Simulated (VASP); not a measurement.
# MnSi (P2_13) in VASP: further runs, part 2 of 2

VASP 6.6.1.

## 3. Relaxation of the atoms, PBE (11.60 Å³/atom)

This run uses another cell than the first one, of 11.60 Å³/atom.

Input file INCAR:

```
PREC = Accurate
ENCUT = 520
EDIFF = 1E-7
ISMEAR = 0
SIGMA = 0.05
LREAL = F
LASPH = T
NELM = 100
ALGO = Fast
ISIF = 2
LWAVE = F
LCHARG = F
GGA = PE
IBRION = 2
NSW = 60
EDIFFG = -0.01
```

Input file KPOINTS:

```
regular mesh
0
Gamma
  8 8 8
```

Input file POSCAR:

```
MnSi
1.0
    4.5271226294      0.0000000000      0.0000000000
    0.0000000000      4.5271226294      0.0000000000
    0.0000000000      0.0000000000      4.5271226294
Mn Si
4 4
Direct
    0.1371854638      0.1371854638      0.1371854638
    0.3628145362      0.8628145362      0.6371854638
    0.6371854638      0.3628145362      0.8628145362
    0.8628145362      0.6371854638      0.3628145362
    0.8456431427      0.8456431427      0.8456431427
    0.6543568573      0.1543568573      0.3456431427
    0.3456431427      0.6543568573      0.1543568573
    0.1543568573      0.3456431427      0.6543568573
```

Potentials or basis: VASP PAW PBE potentials, release 64 (Mn_pv, Si).

Started as:

```bash
> cat potpaw_PBE.64/Mn_pv/POTCAR potpaw_PBE.64/Si/POTCAR > POTCAR
> mpirun -np 1 vasp_std > vasp.out
```

OUTCAR:

```text
PREC = Accurate
   ENCUT = 520
   EDIFF = 1E-7
   ISMEAR = 0
   LREAL = F
   LASPH = T
   NELM = 100
   ISIF = 2
   GGA = PE
   IBRION = 2
   NSW = 60
   EDIFFG = -0.01

 ion  position               nearest neighbor table
   1  0.137  0.137  0.137-   5 2.29   6 2.38   7 2.38   8 2.38   7 2.53   8 2.53   6 2.53   3 2.78
                             4 2.78   2 2.78   2 2.78   4 2.78   3 2.78
   2  0.363  0.863  0.637-   6 2.29   5 2.38   7 2.38   8 2.38   7 2.53   8 2.53   5 2.53   1 2.78
                             1 2.78   3 2.78   3 2.78   4 2.78   4 2.78
   3  0.637  0.363  0.863-   7 2.29   6 2.38   5 2.38   8 2.38   8 2.53   6 2.53   5 2.53   1 2.78
                             4 2.78   2 2.78   2 2.78   4 2.78   1 2.78
   4  0.863  0.637  0.363-   8 2.29   6 2.38   7 2.38   5 2.38   6 2.53   5 2.53   7 2.53   1 2.78
                             3 2.78   2 2.78   1 2.78   2 2.78   3 2.78
   5  0.846  0.846  0.846-   1 2.29   2 2.38   3 2.38   4 2.38   3 2.53   4 2.53   2 2.53   6 2.80
                             7 2.80   8 2.80   6 2.80   8 2.80   7 2.80
   6  0.654  0.154  0.346-   2 2.29   1 2.38   3 2.38   4 2.38   3 2.53   4 2.53   1 2.53   8 2.80
                             5 2.80   5 2.80   7 2.80   7 2.80   8 2.80
   7  0.346  0.654  0.154-   3 2.29   2 2.38   1 2.38   4 2.38   4 2.53   2 2.53   1 2.53   8 2.80
                             5 2.80   8 2.80   6 2.80   6 2.80   5 2.80
   8  0.154  0.346  0.654-   4 2.29   2 2.38   3 2.38   1 2.38   2 2.53   1 2.53   3 2.53   7 2.80
                             5 2.80   7 2.80   5 2.80   6 2.80   6 2.80

  LATTYP: Found a simple cubic cell.
 ALAT       =     4.5271226294

  Lattice vectors:

 A1 = (   4.5271226294,   0.0000000000,   0.0000000000)
 A2 = (   0.0000000000,   4.5271226294,   0.0000000000)
 A3 = (   0.0000000000,   0.0000000000,   4.5271226294)

Analysis of symmetry for initial positions (statically):
=====================================================================
 Subroutine PRICEL returns:
 Original cell was already a primitive cell.

 Routine SETGRP: Setting up the symmetry group for a
 simple cubic supercell.

 Subroutine GETGRP returns: Found 12 space group operations
 (whereof  3 operations were pure point group operations)
 out of a pool of 48 trial point group operations.

The static configuration has the point symmetry C_3 .
 The point group associated with its full space group is T   .

Analysis of symmetry for dynamics (positions and initial velocities):
=====================================================================
 Subroutine PRICEL returns:
 Original cell was already a primitive cell.

 Routine SETGRP: Setting up the symmetry group for a
 simple cubic supercell.

 Subroutine GETGRP returns: Found 12 space group operations
 (whereof  3 operations were pure point group operations)
 out of a pool of 48 trial point group operations.

The dynamic configuration has the point symmetry C_3 .
 The point group associated with its full space group is T   .

 Subroutine INISYM returns: Found 12 space group operations
 (whereof  3 operations are pure point group operations),
 and found     1 'primitive' translations

----------------------------------------------------------------------------------------

                                     Primitive cell

  volume of cell :      92.7827

  direct lattice vectors                    reciprocal lattice vectors
     4.527122629  0.000000000  0.000000000     0.220890858  0.000000000  0.000000000
     0.000000000  4.527122629  0.000000000     0.000000000  0.220890858  0.000000000
     0.000000000  0.000000000  4.527122629     0.000000000  0.000000000  0.220890858
[... 85 lines left out ...]
   NGXF,Y,Z  is equivalent  to a cutoff of  26.44, 26.44, 26.44 a.u.
 SYSTEM =  unknown system
   PREC   = accura    normal or accurate (medium, high low for compatibility)
   ISTART =      0    job   : 0-new  1-cont  2-samecut
   ICHARG =      2    charge: 1-file 2-atom 10-const
   ISPIN  =      1    spin polarized calculation?
   LNONCOLLINEAR =      F non collinear calculations
   LSORBIT =      F    spin-orbit coupling
   LASPH  =      T    aspherical Exc in radial PAW
   ENCUT  =  520.0 eV  38.22 Ry    6.18 a.u.   8.42  8.42  8.42*2*pi/ulx,y,z
   NELM   =    100;   NELMIN=  2; NELMDL= -5     # of ELM steps
   EDIFF  = 0.1E-06   stopping-criterion for ELM
   LREAL  =      F    real-space projection
   EDIFFG = -.1E-01   stopping-criterion for IOM
   NSW    =     60    number of steps for IOM
   IBRION =      2    ionic relax: 0-MD 1-quasi-New 2-CG
   NFREE  =      1    steps in history (QN), initial steepest desc. (CG)
   ISIF   =      2    stress and relaxation
   ISYM   =      2    0-nonsym 1-usesym 2-fastsym
   POTIM  = 0.5000    time-step for ionic-motion
   TEBEG  =    0.0;   TEEND  =   0.0 temperature during run
   PSTRESS=    0.0 pullay stress
   NELECT =      68.0000    total number of electrons
   NUPDOWN=      -1.0000    fix difference up-down
   EMIN   =  10.00;   EMAX   =-10.00  energy-range for DOS
   EFERMI =   0.00;   METHOD = LEGACY
   ISMEAR =     0;   SIGMA  =   0.05  broadening in eV -4-tet -1-fermi 0-gaus
   EFERMI_NEDOS =   21; number of points for ismear=-14 and -15
   IALGO  =     68    algorithm
   IMIX   =      4    mixing-type and parameters
     AMIX     =   0.40;   BMIX     =  1.00
     AMIX_MAG =   1.60;   BMIX_MAG =  1.00
  volume/ion in A,a.u.               =      11.60        78.27
  Fermi-wavevector in a.u.,A,eV,Ry     =   1.476009  2.789252 29.641670  2.178601
  Thomas-Fermi vector in A             =   2.590588
   LORBIT       =      0    0 simple, 1 ext, 2 COOP (PROOUT), +10 PAW based schemes
   GGA     = PE    functional components
   LHFCALC =     F    Hartree Fock is set to
   AEXX    =    0.0000 exact exchange contribution
   IVDW    =     0    specifies the selected vdW correction
   LEPSILON=     F    determine dielectric tensor
   LRPA    =     F    only Hartree local field effects (RPA)
 conjugate gradient relaxation of ions
 non-spin polarized calculation
 RMM-DIIS sequential band-by-band and
 Gauss-broadening in eV      SIGMA  =   0.05
  energy-cutoff  :      520.00
  volume of cell :       92.78
 maximum number of plane-waves:      2522
 NGX is ok and might be reduce to    36
   NGX = 17   NGY = 17   NGZ = 17

--------------------------------------- Ionic step        1  -------------------------------------------

 number of electron      68.0000060 magnetization

 Free energy of the ion-electron system (eV)
  ---------------------------------------------------
  ext. energy  EPLUGINS =         0.00000000
  ---------------------------------------------------
  free energy    TOTEN  =       -61.18025608 eV

  energy without entropy =      -61.16775478  energy(sigma->0) =      -61.17400543

------------------------ aborting loop because EDIFF is reached ----------------------------------------

  FORCE on cell =-STRESS in cart. coord.  units (eV):
  Direction    XX          YY          ZZ          XY          YZ          ZX
  --------------------------------------------------------------------------------------
  -------------------------------------------------------------------------------------
  Total       -2.4933613     -2.4933613     -2.4933613      0.0000000      0.0000000      0.0000000
  in kB      -43.0555379    -43.0555379    -43.0555379      0.0000000      0.0000000      0.0000000
  external PRESSURE =     -43.0555379 kB  Pullay stress =       0.0000000 kB
[... 71 lines left out ...]
--------------------------------------- Ionic step        3  -------------------------------------------

 number of electron      68.0000043 magnetization

 Free energy of the ion-electron system (eV)
  ---------------------------------------------------
  ext. energy  EPLUGINS =         0.00000000
  ---------------------------------------------------
  free energy    TOTEN  =       -61.18083746 eV

  energy without entropy =      -61.16834585  energy(sigma->0) =      -61.17459165

 E-fermi :  10.9569     XC(G=0): -12.7951

 val. band max:       10.9466698469   @ k =   0.1250   0.1250   0.1250
 cond. band min:      10.9574213319   @ k =   0.2500   0.0000   0.0000
 fundamental gap:      0.0107514850
 Fermi energy:        10.9569243968

 k-point     1 :       0.0000    0.0000    0.0000
  band No.  band energies     occupation
      1     -36.8129      2.00000
      2     -36.8129      2.00000
      3     -36.8129      2.00000
      4     -36.7690      2.00000
      5     -36.7690      2.00000
      6     -36.7690      2.00000
[... 1021 lines left out ...]
     39      12.9570      0.00000
     40      13.4904      0.00000

 [... further k-points ...]

------------------------ aborting loop because EDIFF is reached ----------------------------------------

  FORCE on cell =-STRESS in cart. coord.  units (eV):
  Direction    XX          YY          ZZ          XY          YZ          ZX
  --------------------------------------------------------------------------------------
  -------------------------------------------------------------------------------------
  Total       -2.4271725     -2.4271725     -2.4271725     -0.0000000      0.0000000      0.0000000
  in kB      -41.9125853    -41.9125853    -41.9125853     -0.0000000      0.0000000      0.0000000
  external PRESSURE =     -41.9125853 kB  Pullay stress =       0.0000000 kB
[... 23 lines left out ...]
  FREE ENERGIE OF THE ION-ELECTRON SYSTEM (eV)
  ---------------------------------------------------
  free  energy   TOTEN  =       -61.1808374555 eV

  energy  without entropy=      -61.1683458473  energy(sigma->0) =      -61.17459165

 reached required accuracy - stopping structural energy minimisation
```

Wall time 11 min (1 thread of Oxide Virtual Turin-like, shared host); peak memory 0.26 GiB.

Results:

```
Free energy                  : -61.1808 eV
Energy gained by relaxing    : 0.1 meV/atom
Ionic steps                  : 3
Pressure after relaxing      : -4.2 GPa
Largest force after relaxing : 0.007 eV/Å
Band gap on the k mesh       : zero (bands 34 and 35 overlap by 0.47 eV)
```

Forces in eV/Å, atoms in the order of the input:
```
Mn   0.001  0.001  0.001
Mn  -0.001 -0.001  0.001
Mn   0.001 -0.001 -0.001
Mn  -0.001  0.001 -0.001
Si  -0.004 -0.004 -0.004
Si   0.004  0.004 -0.004
Si  -0.004  0.004  0.004
Si   0.004 -0.004  0.004
```

Step by step:
| step | energy change (eV) | largest force (eV/Å) | pressure (GPa) |
| --- | --- | --- | --- |
| 1 | 0.0000 | 0.0611 | -4.31 |
| 2 | -0.0005 | 0.0183 | -4.23 |
| 3 | -0.0006 | 0.0067 | -4.19 |

Final structure:
```
Mn Si
1.0
     4.52712    0.00000    0.00000
     0.00000    4.52712    0.00000
     0.00000    0.00000    4.52712
Mn Si
4 4
Direct
  0.13664 0.13664 0.13664
  0.36336 0.86336 0.63664
  0.63664 0.36336 0.86336
  0.86336 0.63664 0.36336
  0.84548 0.84548 0.84548
  0.65452 0.15452 0.34548
  0.34548 0.65452 0.15452
  0.15452 0.34548 0.65452
```

Caveat: the run has no spin polarisation.
